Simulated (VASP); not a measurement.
# GaSb in VASP: a series of runs, part 3 of 3

VASP 6.6.1. Earlier steps stand in the parts before.

### Step 4. Single point, PBE+D3(BJ)

This run uses another cell than the first one.

Input file INCAR:

```
  ALGO = Normal
  DIPOL = 0.5 0.5 0.500
  EDIFF = 1E-6
  ENCUT = 400
  GGA = PE
  GGA_COMPAT = F
  IDIPOL = 3
  ISIF = 2
  ISMEAR = 0
  IVDW = 12
  LASPH = T
  LCHARG = T
  LDIPOL = T
  LELF = T
  LREAL = F
  LVACPOTAV = T
  LVHAR = T
  LWAVE = F
  NBANDS = 16
  NELM = 120
  NELMDL = -8
  PREC = Accurate
  SIGMA = 0.01
```

Input file KPOINTS:

```
k-points
0
Gamma
  9 9 1
```

Input file POSCAR:

```
GaSb
1.0
    4.6100000000      0.0000000000      0.0000000000
   -2.3050000000      3.9923771114      0.0000000000
    0.0000000000      0.0000000000     28.0000000000
Ga Sb
1 1
Direct
    0.3333333333      0.6666666667      0.5188928571
    0.6666666667      0.3333333333      0.4811071429
```

Potentials or basis: VASP PAW PBE potentials, release 64 (Ga_d, Sb).

The run is started by

```bash
cat potpaw_PBE.64/Ga_d/POTCAR potpaw_PBE.64/Sb/POTCAR > POTCAR
mpirun -np 1 vasp_std > vasp.out
```

OUTCAR:

```text
EDIFF = 1E-6
   ENCUT = 400
   GGA = PE
   ISIF = 2
   ISMEAR = 0
   IVDW = 12
   LASPH = T
   LREAL = F
   NELM = 120
   NELMDL = -8
   PREC = Accurate
 IVDW          = 12

 ion  position               nearest neighbor table
   1  0.333  0.667  0.519-   2 2.86   2 2.86   2 2.86
   2  0.667  0.333  0.481-   1 2.86   1 2.86   1 2.86

  LATTYP: Found a hexagonal cell.
 ALAT       =     4.6100000000
 C/A-ratio  =     6.0737527115

  Lattice vectors:

 A1 = (   4.6100000000,   0.0000000000,   0.0000000000)
 A2 = (  -2.3050000000,   3.9923771114,   0.0000000000)
 A3 = (   0.0000000000,   0.0000000000,  28.0000000000)

Analysis of symmetry for initial positions (statically):
=====================================================================
 Subroutine PRICEL returns:
 Original cell was already a primitive cell.

 Routine SETGRP: Setting up the symmetry group for a
 hexagonal supercell.

 Subroutine GETGRP returns: Found  6 space group operations
 (whereof  6 operations were pure point group operations)
 out of a pool of 24 trial point group operations.

The static configuration has the point symmetry C_3v.

[... 151 lines left out ...]

 E-fermi :  -3.3130     XC(G=0):  -1.5695

 val. band max:       -3.4015089334   @ k =   0.0000   0.0000   0.0000
 cond. band min:      -2.9341157121   @ k =   0.3333   0.3333   0.0000
 fundamental gap:      0.4673932213
 Fermi energy:        -3.3130394063

 k-point     1 :       0.0000    0.0000    0.0000
  band No.  band energies     occupation
      1     -18.1007      2.00000
      2     -18.0626      2.00000
      3     -18.0626      2.00000
      4     -17.9617      2.00000
      5     -17.9617      2.00000
      6     -12.6783      2.00000
[... 205 lines left out ...]
      3     -18.0651      2.00000
      4     -17.9657      2.00000
      5     -17.9552      2.00000
      6     -11.5081      2.00000
[... 8 lines left out ...]
     15       2.8987      0.00000
     16       2.9679      0.00000

------------------------ aborting loop because EDIFF is reached ----------------------------------------

 Edisp (eV)   -0.25309

 E8    (eV) :    -0.1258

  FORCE on cell =-STRESS in cart. coord.  units (eV):
  Direction    XX          YY          ZZ          XY          YZ          ZX
  --------------------------------------------------------------------------------------
  -------------------------------------------------------------------------------------
  Total      -2.81004    -2.81004    -1.38858     0.00000     0.00000    -0.00000
  in kB      -8.73639    -8.73639    -4.31710     0.00000     0.00000    -0.00000
  external pressure =       -7.26 kB  Pullay stress =        0.00 kB

 VOLUME and BASIS-vectors are now :
 -----------------------------------------------------------------------------
  energy-cutoff  :      400.00
  volume of cell :      515.34
      direct lattice vectors                 reciprocal lattice vectors
     4.610000000  0.000000000  0.000000000     0.216919740  0.125238670  0.000000000
    -2.305000000  3.992377111  0.000000000     0.000000000  0.250477340  0.000000000
     0.000000000  0.000000000 28.000000000     0.000000000  0.000000000  0.035714286

 POSITION                                       TOTAL-FORCE (eV/Angst)
 -----------------------------------------------------------------------------------
     -0.00000      2.66158     14.52900         0.000000      0.000000     -1.259860
      2.30500      1.33079     13.47100        -0.000000     -0.000000      1.259860
 -----------------------------------------------------------------------------------
    total drift:                                0.000001     -0.000000     -0.000624

  FREE ENERGIE OF THE ION-ELECTRON SYSTEM (eV)
  ---------------------------------------------------
  free  energy   TOTEN  =        -6.4514758858 eV

  energy  without entropy=       -6.4514758858  energy(sigma->0) =       -6.45147589

 vacuum level on the upper side and lower side of the slab         0.674         1.308
```

OSZICAR:

```text
N       E                     dE             d eps       ncg     rms          rms(c)
DAV:   1     0.622749081570E+02    0.62275E+02   -0.59027E+03   472   0.615E+02
DAV:   2    -0.131598696661E+01   -0.63591E+02   -0.61659E+02   472   0.147E+02
DAV:   3    -0.618278128271E+01   -0.48668E+01   -0.48464E+01   520   0.420E+01
[... 17 lines left out ...]
DAV:  21    -0.619837132319E+01   -0.23128E-04   -0.92204E-07   384   0.238E-03    0.370E-04
DAV:  22    -0.619838480517E+01   -0.13482E-04   -0.59865E-07   376   0.179E-03    0.231E-04
DAV:  23    -0.619838831235E+01   -0.35072E-05   -0.43206E-08   368   0.701E-04    0.946E-05
DAV:  24    -0.619839001611E+01   -0.17038E-05   -0.39222E-08   352   0.524E-04    0.549E-05
DAV:  25    -0.619839037008E+01   -0.35396E-06   -0.34505E-09   384   0.287E-04
   1 F= -.64514759E+01 E0= -.64514759E+01  d E =-.141983E-37
```

It took 2.9 min on 1 thread of Intel Xeon 8481C, shared host; peak memory 0.44 GiB.

Results:

| Property | Result |
| --- | --- |
| Free energy | -6.4515 eV |
| Largest force | 1.260 eV/Å |
| Band gap on the k mesh | 0.47 eV (least direct gap 0.58 eV) |
| Dispersion energy per atom | -0.127 eV |

Forces on the atoms (eV/Å):
```
Ga   0.000  0.000 -1.260
Sb   0.000  0.000  1.260
```

Caveat: semilocal functionals underestimate gaps, and a narrow one can read as zero; spin-orbit coupling is left out, which moves the levels of the heavy elements.

### Step 5. Single point, PBE+D3(BJ)

This run uses another cell than the first one.

Input file INCAR:

```
SYSTEM = GaSb
PREC = Accurate
ENCUT = 400
EDIFF = 1E-6
ISMEAR = 0
SIGMA = 0.01
LREAL = .FALSE.
LASPH = .TRUE.
NELM = 120
ALGO = Normal
ISIF = 2
LWAVE = .FALSE.
LCHARG = .FALSE.
LDIPOL = .TRUE.
IDIPOL = 3
DIPOL = 0.5 0.5 0.500
GGA = PE
IVDW = 12
NBANDS = 16
GGA_COMPAT = .FALSE.
NELMDL = -8
```

Input file KPOINTS:

```
regular mesh
0
G
  9 9 1
  0 0 0
```

Input file POSCAR:

```
GaSb
1.0
    4.1900000000      0.0000000000      0.0000000000
   -2.0950000000      3.6286464419      0.0000000000
    0.0000000000      0.0000000000     28.0000000000
Ga Sb
1 1
Direct
    0.3333333333      0.6666666667      0.5026964286
    0.6666666667      0.3333333333      0.4973035714
```

The run is started by

```bash
cat potpaw_PBE.64/Ga_d/POTCAR potpaw_PBE.64/Sb/POTCAR > POTCAR
mpirun -np 1 vasp_std > vasp.out
```

Wall time 64 s (1 thread of Intel Xeon 8481C, shared host); peak memory 0.38 GiB.

It converged, with:

```yaml
Free_energy: -6.4692 eV
Largest_force: 0.359 eV/Å
Band_gap_on_the_k_mesh: 0.71 eV (least direct gap 1.36 eV)
Dispersion_energy_per_atom: -0.155 eV
```

Forces in eV/Å, atoms in the order of the input:
```
Ga   0.000  0.000  0.359
Sb   0.000  0.000 -0.359
```

Levels at points of the mesh, in eV from the valence-band top:
| k point | band 7 | band 8 | band 9 | band 10 | band 11 | band 12 |
| --- | --- | --- | --- | --- | --- | --- |
| (0.00, 0.00, 0.00) | -2.36 | -0.64 | -0.64 | 0.71 | 3.58 | 4.04 |

Caveat: semilocal functionals underestimate gaps, and a narrow one can read as zero; spin-orbit coupling is left out, which moves the levels of the heavy elements.

### Step 6. Single point, PBE+D3(BJ)

This run uses another cell than the first one.

Input file INCAR:

```
SYSTEM = GaSb
ALGO = Normal ; DIPOL = 0.5 0.5 0.500
EDIFF = 1E-6 ; ENCUT = 400
GGA = PE ; GGA_COMPAT = .False.
IDIPOL = 3 ; ISIF = 2
ISMEAR = 0 ; IVDW = 12
LASPH = .True. ; LCHARG = .False.
LDIPOL = .True. ; LREAL = .False.
LWAVE = .False. ; NBANDS = 16
NELM = 120 ; NELMDL = -8
PREC = Accurate ; SIGMA = 0.01
```

Input file KPOINTS:

```
k-points
0
Gamma
  9 9 1
  0 0 0
```

Input file POSCAR:

```
GaSb
1.0
    4.1900000000      0.0000000000      0.0000000000
   -2.0950000000      3.6286464419      0.0000000000
    0.0000000000      0.0000000000     28.0000000000
Ga Sb
1 1
Direct
    0.3333333333      0.6666666667      0.5188928571
    0.6666666667      0.3333333333      0.4811071429
```

Potentials or basis: VASP PAW PBE potentials, release 64 (Ga_d, Sb).

The run is started by

```bash
cat potpaw_PBE.64/Ga_d/POTCAR potpaw_PBE.64/Sb/POTCAR > POTCAR
mpirun -np 1 vasp_std > vasp.out
```

It took 98 s on 1 thread of Intel Xeon 8481C, shared host; peak memory 0.38 GiB.

The run converged. Its results:

```
Free energy                : -6.6812 eV
Largest force              : 0.929 eV/Å
Band gap on the k mesh     : zero (filled and empty bands touch)
Dispersion energy per atom : -0.152 eV
```

Forces on the atoms (eV/Å):
```
Ga   0.000  0.000 -0.929
Sb   0.000  0.000  0.929
```

Levels at points of the mesh, in eV from the Fermi level:
```
           k point  band 7  band 8  band 9  band 10  band 11  band 12
(0.00, 0.00, 0.00)   -3.97    0.00    0.00     0.97     1.75     3.46
```

Caveat: spin-orbit coupling is left out, which moves the levels of the heavy elements.

### Step 7. Single point, PBE+D3(BJ)

This run uses another cell than the first one.

Input file INCAR:

```
PREC     = Accurate       # precision mode
ENCUT    = 400            # plane-wave cutoff, eV
EDIFF    = 1E-6           # SCF threshold, eV
ISMEAR   = 0              # smearing method
SIGMA    = 0.01           # smearing width, eV
LREAL    = F              # projectors in reciprocal space
LASPH    = T              # aspherical terms in the spheres
NELM     = 120            # most SCF steps
ALGO     = Normal         # electronic algorithm
ISIF     = 2              # what is computed and relaxed
LWAVE    = F              # write WAVECAR
LCHARG   = T              # write CHGCAR
LDIPOL   = T            
IDIPOL   = 3            
DIPOL    = 0.5 0.5 0.500
GGA      = PE             # functional
IVDW     = 12             # dispersion correction
LELF     = T              # ELF
LVHAR    = T            
LVACPOTAV= T            
NBANDS   = 16             # bands
GGA_COMPAT= F            
NELMDL   = -8
```

Input file KPOINTS:

```
Automatic mesh
0
Gamma
  9 9 1
```

Input file POSCAR:

```
GaSb
1.0
    4.0230000000      0.0000000000      0.0000000000
   -2.0115000000      3.4840201994      0.0000000000
    0.0000000000      0.0000000000     28.0000000000
Ga Sb
1 1
Direct
    0.3333333333      0.6666666667      0.5188928571
    0.6666666667      0.3333333333      0.4811071429
```

Potentials or basis: VASP PAW PBE potentials, release 64 (Ga_d, Sb).

The run is started by

```bash
cat potpaw_PBE.64/Ga_d/POTCAR potpaw_PBE.64/Sb/POTCAR > POTCAR
mpirun -np 1 vasp_std > vasp.out
```

OUTCAR:

```text
PREC = Accurate
   ENCUT = 400
   EDIFF = 1E-6
   ISMEAR = 0
   LREAL = F
   LASPH = T
   NELM = 120
   ISIF = 2
   GGA = PE
   IVDW = 12
   NELMDL = -8
 IVDW          = 12

 ion  position               nearest neighbor table
   1  0.333  0.667  0.519-   2 2.55   2 2.55   2 2.55
   2  0.667  0.333  0.481-   1 2.55   1 2.55   1 2.55

  LATTYP: Found a hexagonal cell.
 ALAT       =     4.0230000000
 C/A-ratio  =     6.9599801143

  Lattice vectors:

 A1 = (   4.0230000000,   0.0000000000,   0.0000000000)
[... 405 lines left out ...]

 Edisp (eV)   -0.33293

 E8    (eV) :    -0.1667

  FORCE on cell =-STRESS in cart. coord.  units (eV):
  Direction    XX          YY          ZZ          XY          YZ          ZX
  --------------------------------------------------------------------------------------
  -------------------------------------------------------------------------------------
  Total       3.20870     3.20870    -0.48746     0.00000     0.00000     0.00000
  in kB      13.09939    13.09939    -1.99004     0.00000     0.00000     0.00000
  external pressure =        8.07 kB  Pullay stress =        0.00 kB

 VOLUME and BASIS-vectors are now :
 -----------------------------------------------------------------------------
  energy-cutoff  :      400.00
  volume of cell :      392.45
      direct lattice vectors                 reciprocal lattice vectors
     4.023000000  0.000000000  0.000000000     0.248570718  0.143512371  0.000000000
    -2.011500000  3.484020199  0.000000000     0.000000000  0.287024742  0.000000000
     0.000000000  0.000000000 28.000000000     0.000000000  0.000000000  0.035714286

 POSITION                                       TOTAL-FORCE (eV/Angst)
 -----------------------------------------------------------------------------------
     -0.00000      2.32268     14.52900         0.000000     -0.000000     -0.409208
      2.01150      1.16134     13.47100        -0.000000      0.000000      0.409208
 -----------------------------------------------------------------------------------
    total drift:                                0.000004     -0.000003     -0.001495

  FREE ENERGIE OF THE ION-ELECTRON SYSTEM (eV)
  ---------------------------------------------------
  free  energy   TOTEN  =        -6.5214078757 eV

  energy  without entropy=       -6.5214078757  energy(sigma->0) =       -6.52140788

 vacuum level on the upper side and lower side of the slab         0.936         1.581
```

OSZICAR:

```text
N       E                     dE             d eps       ncg     rms          rms(c)
DAV:   1     0.668656918765E+02    0.66866E+02   -0.61347E+03   480   0.638E+02
DAV:   2    -0.153873464369E+01   -0.68404E+02   -0.65841E+02   464   0.152E+02
DAV:   3    -0.633123671866E+01   -0.47925E+01   -0.47748E+01   528   0.442E+01
[... 18 lines left out ...]
DAV:  22    -0.618844999198E+01   -0.17667E-04   -0.55227E-07   376   0.337E-03    0.681E-04
DAV:  23    -0.618846800441E+01   -0.18012E-04   -0.78506E-07   432   0.247E-03    0.663E-04
DAV:  24    -0.618847082663E+01   -0.28222E-05   -0.25648E-08   384   0.102E-03    0.267E-04
DAV:  25    -0.618847326171E+01   -0.24351E-05   -0.50188E-08   352   0.939E-04    0.106E-04
DAV:  26    -0.618847354743E+01   -0.28572E-06   -0.44767E-09   344   0.483E-04
   1 F= -.65214079E+01 E0= -.65214079E+01  d E =-.300472E-11
```

Wall time 2.5 min (1 thread of Intel Xeon (Emerald Rapids), shared host); peak memory 0.41 GiB.

Results:

```yaml
Free_energy: -6.5214 eV
Largest_force: 0.409 eV/Å
Band_gap_on_the_k_mesh: zero (bands 9 and 10 overlap by 0.28 eV)
Dispersion_energy_per_atom: -0.166 eV
```

Forces in eV/Å, atoms in the order of the input:
```
Ga   0.000  0.000 -0.409
Sb   0.000  0.000  0.409
```

Caveat: spin-orbit coupling is left out, which moves the levels of the heavy elements.

### Step 8. The runs side by side

| cell | gap on the mesh (eV) | largest force (eV/Å) |
| --- | --- | --- |
| a = 4.106, b = 4.106, c = 28.000 Å, angles 90.0, 90.0, 120.0°, 2 atoms, atomic positions A | 0.81 | 0.40 |
| a = 4.106, b = 4.106, c = 28.000 Å, angles 90.0, 90.0, 120.0°, 2 atoms, atomic positions B | 1.26 | 0.43 |
| a = 4.610, b = 4.610, c = 28.000 Å, angles 90.0, 90.0, 120.0°, 2 atoms, atomic positions C | 0.47 | 1.26 |
| a = 4.190, b = 4.190, c = 28.000 Å, angles 90.0, 90.0, 120.0°, 2 atoms, atomic positions B | 0.71 | 0.36 |
| a = 4.190, b = 4.190, c = 28.000 Å, angles 90.0, 90.0, 120.0°, 2 atoms, atomic positions C | none | 0.93 |
| a = 4.023, b = 4.023, c = 28.000 Å, angles 90.0, 90.0, 120.0°, 2 atoms, atomic positions C | none | 0.41 |

Alike in all rows: task single point; level PBE+D3(BJ); potentials or basis VASP PAW PBE potentials, release 64 (Ga_d, Sb); no spin polarisation; k mesh 9 × 9 × 1; cutoff (eV) 400; smearing gaussian 0.01 eV.

Caveats: spin-orbit coupling is left out, which moves the levels of the heavy elements; semilocal functionals underestimate gaps, and a narrow one can read as zero (at least some runs).

Absolute energies hang on the potentials; compare differences alone.

The gap in the log of VASP goes by the Fermi energy; the results here count the filled bands.